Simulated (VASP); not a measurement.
# Si (Fd-3m) in VASP: a series of runs

The runs below take Si through single point, relaxation of cell and atoms, with PBE+D3(BJ).

Program: VASP 6.6.1. These are calculated values, not measurements. Logs are shortened: lines on timing, memory, paths and dates and some standing lists are left out, and cuts for length are marked.

### 1 The cell of the first run

It takes space group Fd-3m (No. 227, cubic). Conventional cell: a = 5.421 Å, b = 5.421 Å, c = 5.421 Å, α = 90.00°, β = 90.00°, γ = 90.00°. Si (site symmetry -43m) has 4 Si at 2.35 Å within 3.1 Å.

### 2 Single point, PBE+D3(BJ)

Contents of INCAR:

```
PREC = Accurate
ENCUT = 500
EDIFF = 1E-6
ISMEAR = 0
SIGMA = 0.02
LREAL = False
LASPH = True
NELM = 120
ALGO = Normal
ISIF = 2
LWAVE = False
LCHARG = True
GGA = PE
IVDW = 12
LELF = True
LVHAR = True
NBANDS = 11
GGA_COMPAT = False
```

Contents of KPOINTS:

```
regular mesh
0
Gamma
  10 10 10
```

Contents of POSCAR:

```
Si
1.0
    0.0000000000      2.7107384814      2.7107384814
    2.7107384814      0.0000000000      2.7107384814
    2.7107384814      2.7107384814      0.0000000000
Si
2
Direct
    0.0000000000      0.0000000000      0.0000000000
    0.2500000000      0.2500000000      0.2500000000
```

Potentials or basis: VASP PAW PBE potentials, release 64 (Si).

On the command line:

```
> cat potpaw_PBE.64/Si/POTCAR > POTCAR
> mpirun -np 1 vasp_std > vasp.out
```

OUTCAR:

```text
PREC = Accurate
   ENCUT = 500
   EDIFF = 1E-6
   ISMEAR = 0
   LREAL = False
   LASPH = True
   NELM = 120
   ISIF = 2
   GGA = PE
   IVDW = 12
 IVDW          = 12

 ion  position               nearest neighbor table
   1  0.000  0.000  0.000-   2 2.35   2 2.35   2 2.35   2 2.35
   2  0.250  0.250  0.250-   1 2.35   1 2.35   1 2.35   1 2.35

  LATTYP: Found a face centered cubic cell.
 ALAT       =     5.4214769628

  Lattice vectors:

 A1 = (   0.0000000000,   2.7107384814,   2.7107384814)
 A2 = (   2.7107384814,   0.0000000000,   2.7107384814)
 A3 = (   2.7107384814,   2.7107384814,   0.0000000000)

Analysis of symmetry for initial positions (statically):
=====================================================================
 Subroutine PRICEL returns:
 Original cell was already a primitive cell.

 Routine SETGRP: Setting up the symmetry group for a
 face centered cubic supercell.

 Subroutine GETGRP returns: Found 48 space group operations
 (whereof 24 operations were pure point group operations)
 out of a pool of 48 trial point group operations.

The static configuration has the point symmetry T_d .
 The point group associated with its full space group is O_h .

Analysis of symmetry for dynamics (positions and initial velocities):
=====================================================================
 Subroutine PRICEL returns:
 Original cell was already a primitive cell.

 Routine SETGRP: Setting up the symmetry group for a
 face centered cubic supercell.

 Subroutine GETGRP returns: Found 48 space group operations
 (whereof 24 operations were pure point group operations)
 out of a pool of 48 trial point group operations.

The dynamic configuration has the point symmetry T_d .
 The point group associated with its full space group is O_h .

 Subroutine INISYM returns: Found 48 space group operations
 (whereof 24 operations are pure point group operations),
 and found     1 'primitive' translations

----------------------------------------------------------------------------------------

                                     Primitive cell

  volume of cell :      39.8376

  direct lattice vectors                    reciprocal lattice vectors
     0.000000000  2.710738481  2.710738481    -0.184451582  0.184451582  0.184451582
     2.710738481  0.000000000  2.710738481     0.184451582 -0.184451582  0.184451582
     2.710738481  2.710738481  0.000000000     0.184451582  0.184451582 -0.184451582

  length of vectors
     3.833563124  3.833563124  3.833563124     0.319479511  0.319479511  0.319479511

  position of ions in fractional coordinates (direct lattice)
     0.000000000  0.000000000  0.000000000
     0.250000000  0.250000000  0.250000000

  ion indices of the primitive-cell ions
   primitive index   ion index
                 1           1
                 2           2

----------------------------------------------------------------------------------------

 KPOINTS: regular mesh

Automatic generation of k-mesh.
 Grid dimensions read from file:
 generate k-points for:   10   10   10

 Generating k-lattice:

  Cartesian coordinates                     Fractional coordinates (reciprocal lattice)
    -0.018445158  0.018445158  0.018445158     0.100000000  0.000000000  0.000000000
     0.018445158 -0.018445158  0.018445158     0.000000000  0.100000000  0.000000000
     0.018445158  0.018445158 -0.018445158     0.000000000  0.000000000  0.100000000

  Length of vectors
     0.031947951  0.031947951  0.031947951

  Shift w.r.t. Gamma in fractional coordinates (k-lattice)
     0.000000000  0.000000000  0.000000000

 Subroutine IBZKPT returns following result:
 ===========================================

 Found     47 irreducible k-points:

 Following reciprocal coordinates:
            Coordinates               Weight
  0.000000  0.000000  0.000000      1.000000
  0.100000  0.000000  0.000000      8.000000
  0.200000  0.000000  0.000000      8.000000
  0.300000  0.000000  0.000000      8.000000
  0.400000  0.000000  0.000000      8.000000
  0.500000  0.000000  0.000000      4.000000
[... 16 lines left out ...]
  0.300000  0.300000  0.000000      6.000000
  0.400000  0.300000  0.000000     24.000000
 [... further k-points ...]
   k-points           NKPTS =     47   k-points in BZ     NKDIM =     47   number of bands    NBANDS=     11
   number of dos      NEDOS =    301   number of ions     NIONS =      2
   total plane-waves  NPLWV =  21952
   dimension x,y,z NGX =    28 NGY =   28 NGZ =   28
   dimension x,y,z NGXF=    56 NGYF=   56 NGZF=   56
   ions per type =               2
   NGX,Y,Z   is equivalent  to a cutoff of  12.14, 12.14, 12.14 a.u.
   NGXF,Y,Z  is equivalent  to a cutoff of  24.28, 24.28, 24.28 a.u.
 SYSTEM =  unknown system
   PREC   = accura    normal or accurate (medium, high low for compatibility)
   ISTART =      0    job   : 0-new  1-cont  2-samecut
   ICHARG =      2    charge: 1-file 2-atom 10-const
   ISPIN  =      1    spin polarized calculation?
   LNONCOLLINEAR =      F non collinear calculations
   LSORBIT =      F    spin-orbit coupling
   LASPH  =      T    aspherical Exc in radial PAW
   ENCUT  =  500.0 eV  36.75 Ry    6.06 a.u.   6.99  6.99  6.99*2*pi/ulx,y,z
   NELM   =    120;   NELMIN=  2; NELMDL= -5     # of ELM steps
   EDIFF  = 0.1E-05   stopping-criterion for ELM
   LREAL  =      F    real-space projection
   EDIFFG = 0.1E-04   stopping-criterion for IOM
   NSW    =      0    number of steps for IOM
   IBRION =     -1    ionic relax: 0-MD 1-quasi-New 2-CG
   NFREE  =      0    steps in history (QN), initial steepest desc. (CG)
   ISIF   =      2    stress and relaxation
   ISYM   =      2    0-nonsym 1-usesym 2-fastsym
   POTIM  = 0.5000    time-step for ionic-motion
   TEBEG  =    0.0;   TEEND  =   0.0 temperature during run
   PSTRESS=    0.0 pullay stress
   NELECT =       8.0000    total number of electrons
   NUPDOWN=      -1.0000    fix difference up-down
   EMIN   =  10.00;   EMAX   =-10.00  energy-range for DOS
   EFERMI =   0.00;   METHOD = LEGACY
   ISMEAR =     0;   SIGMA  =   0.02  broadening in eV -4-tet -1-fermi 0-gaus
   EFERMI_NEDOS =   21; number of points for ismear=-14 and -15
   IALGO  =     38    algorithm
   IMIX   =      4    mixing-type and parameters
     AMIX     =   0.40;   BMIX     =  1.00
     AMIX_MAG =   1.60;   BMIX_MAG =  1.00
  volume/ion in A,a.u.               =      19.92       134.42
  Fermi-wavevector in a.u.,A,eV,Ry     =   0.958680  1.811643 12.504682  0.919068
  Thomas-Fermi vector in A             =   2.087809
   LORBIT       =      0    0 simple, 1 ext, 2 COOP (PROOUT), +10 PAW based schemes
   GGA     = PE    functional components
   LHFCALC =     F    Hartree Fock is set to
   AEXX    =    0.0000 exact exchange contribution
   IVDW    =    12    specifies the selected vdW correction
   LEPSILON=     F    determine dielectric tensor
   LRPA    =     F    only Hartree local field effects (RPA)
 non-spin polarized calculation
 Gauss-broadening in eV      SIGMA  =   0.02
  energy-cutoff  :      500.00
  volume of cell :       39.84
 maximum number of plane-waves:      1031
   NGX = 13   NGY = 13   NGZ = 13

 number of electron       8.0000001 magnetization

 Free energy of the ion-electron system (eV)
  ---------------------------------------------------
  ext. energy  EPLUGINS =         0.00000000
  ---------------------------------------------------
  free energy    TOTEN  =       -10.84132931 eV

  energy without entropy =      -10.84132931  energy(sigma->0) =      -10.84132931

 E-fermi :   6.0275     XC(G=0):  -9.4292

 val. band max:        5.8775281478   @ k =   0.0000   0.0000   0.0000
 cond. band min:       6.4503125894   @ k =   0.4000   0.4000   0.0000
 fundamental gap:      0.5727844416
 Fermi energy:         6.0275203776

 k-point     1 :       0.0000    0.0000    0.0000
  band No.  band energies     occupation
      1      -6.1150      2.00000
      2       5.8775      2.00000
      3       5.8775      2.00000
      4       5.8775      2.00000
      5       8.4454      0.00000
      6       8.4454      0.00000
      7       8.4454      0.00000
      8       9.3103      0.00000
      9      13.6002      0.00000
     10      13.6002      0.00000
     11      13.8574      0.00000

 k-point     2 :       0.1000    0.0000    0.0000
  band No.  band energies     occupation
      1      -5.9835      2.00000
      2       4.7331      2.00000
      3       5.6784      2.00000
      4       5.6784      2.00000
      5       8.4669      0.00000
      6       8.7389      0.00000
      7       8.7389      0.00000
      8      10.2205      0.00000
      9      13.2425      0.00000
     10      13.2425      0.00000
     11      14.3973      0.00000

 k-point     3 :       0.2000    0.0000    0.0000
  band No.  band energies     occupation
      1      -5.5952      2.00000
      2       2.8656      2.00000
      3       5.2965      2.00000
      4       5.2965      2.00000
      5       8.1180      0.00000
      6       9.2479      0.00000
      7       9.2479      0.00000
      8      11.9791      0.00000
      9      12.9278      0.00000
     10      12.9278      0.00000
     11      15.0480      0.00000

 k-point     4 :       0.3000    0.0000    0.0000
  band No.  band energies     occupation
      1      -4.9768      2.00000
      2       1.0728      2.00000
      3       4.9608      2.00000
      4       4.9608      2.00000
      5       7.7574      0.00000
      6       9.4147      0.00000
      7       9.4147      0.00000
      8      13.4778      0.00000
      9      13.4778      0.00000
     10      13.5501      0.00000
     11      14.8181      0.00000

 k-point     5 :       0.4000    0.0000    0.0000
  band No.  band energies     occupation
      1      -4.2256      2.00000
      2      -0.4099      2.00000
      3       4.7481      2.00000
      4       4.7481      2.00000
      5       7.5182      0.00000
      6       9.2931      0.00000
      7       9.2931      0.00000
      8      13.7288      0.00000
      9      14.8763      0.00000
     10      14.8763      0.00000
     11      16.0253      0.00000
[... 211 lines left out ...]
 k-point    21 :      -0.3000    0.2000    0.0000
  band No.  band energies     occupation
      1      -4.0381      2.00000
      2       0.1544      2.00000
      3       2.4110      2.00000
      4       4.5577      2.00000
      5       8.3404      0.00000
      6      10.4175      0.00000
      7      10.5029      0.00000
      8      12.6221      0.00000
      9      12.6988      0.00000
     10      15.4666      0.00000
     11      17.8239      0.00000

 k-point    22 :      -0.2000    0.2000    0.0000
  band No.  band energies     occupation
      1      -4.7599      2.00000
      2       1.3990      2.00000
      3       2.8641      2.00000
      4       5.0304      2.00000
      5       8.7842      0.00000
      6       9.8809      0.00000
      7      10.1989      0.00000
      8      11.6446      0.00000
      9      11.9891      0.00000
     10      16.6338      0.00000
     11      16.7132      0.00000

 k-point    23 :       0.3000    0.3000    0.0000
  band No.  band energies     occupation
      1      -4.5588      2.00000
      2       1.4633      2.00000
      3       3.6397      2.00000
      4       3.6397      2.00000
      5       6.7344      0.00000
      6       8.2871      0.00000
      7      12.5511      0.00000
      8      12.5511      0.00000
      9      15.0662      0.00000
     10      15.3454      0.00000
     11      18.3925      0.00000

 k-point    24 :       0.4000    0.3000    0.0000
  band No.  band energies     occupation
      1      -3.9430      2.00000
      2       0.4534      2.00000
      3       3.0100      2.00000
      4       3.4343      2.00000
      5       6.9223      0.00000
      6       8.1178      0.00000
      7      12.8598      0.00000
      8      12.9681      0.00000
      9      16.3637      0.00000
     10      16.7117      0.00000
     11      18.0748      0.00000

 [... further k-points ...]

------------------------ aborting loop because EDIFF is reached ----------------------------------------

 Edisp (eV)   -0.63150

 E8    (eV) :    -0.2619

  FORCE on cell =-STRESS in cart. coord.  units (eV):
  Direction    XX          YY          ZZ          XY          YZ          ZX
  --------------------------------------------------------------------------------------
  -------------------------------------------------------------------------------------
  Total      -0.01929    -0.01929    -0.01929     0.00000     0.00000    -0.00000
  in kB      -0.77567    -0.77567    -0.77567     0.00000     0.00000    -0.00000
  external pressure =       -0.78 kB  Pullay stress =        0.00 kB

 VOLUME and BASIS-vectors are now :
 -----------------------------------------------------------------------------
  energy-cutoff  :      500.00
  volume of cell :       39.84
      direct lattice vectors                 reciprocal lattice vectors
     0.000000000  2.710738481  2.710738481    -0.184451582  0.184451582  0.184451582
     2.710738481  0.000000000  2.710738481     0.184451582 -0.184451582  0.184451582
     2.710738481  2.710738481  0.000000000     0.184451582  0.184451582 -0.184451582

 POSITION                                       TOTAL-FORCE (eV/Angst)
 -----------------------------------------------------------------------------------
      0.00000      0.00000      0.00000         0.000000      0.000000      0.000000
      1.35537      1.35537      1.35537        -0.000000     -0.000000     -0.000000
 -----------------------------------------------------------------------------------
    total drift:                                0.000000      0.000000     -0.000000

  FREE ENERGIE OF THE ION-ELECTRON SYSTEM (eV)
  ---------------------------------------------------
  free  energy   TOTEN  =       -11.4728300510 eV

  energy  without entropy=      -11.4728300510  energy(sigma->0) =      -11.47283005
```

Run time: 15 s. Hardware: 1 thread of Intel Xeon 8481C, shared host; peak memory 0.16 GiB.

What came out:

```
Free energy                : -11.4728 eV
Pressure                   : -0.1 GPa
Band gap on the k mesh     : 0.57 eV (least direct gap 2.57 eV)
Dispersion energy per atom : -0.316 eV
```

Levels at points of the mesh, in eV from the valence-band top:
| k point | band 2 | band 3 | band 4 | band 5 | band 6 | band 7 |
| --- | --- | --- | --- | --- | --- | --- |
| (0.00, 0.00, 0.00) | 0.00 | 0.00 | 0.00 | 2.57 | 2.57 | 2.57 |
| (0.50, 0.00, 0.00) | -6.99 | -1.20 | -1.20 | 1.56 | 3.34 | 3.34 |
| (0.50, 0.50, 0.00) | -7.83 | -2.86 | -2.86 | 0.70 | 0.70 | 10.16 |

(Part 1 of 2 ends here.)
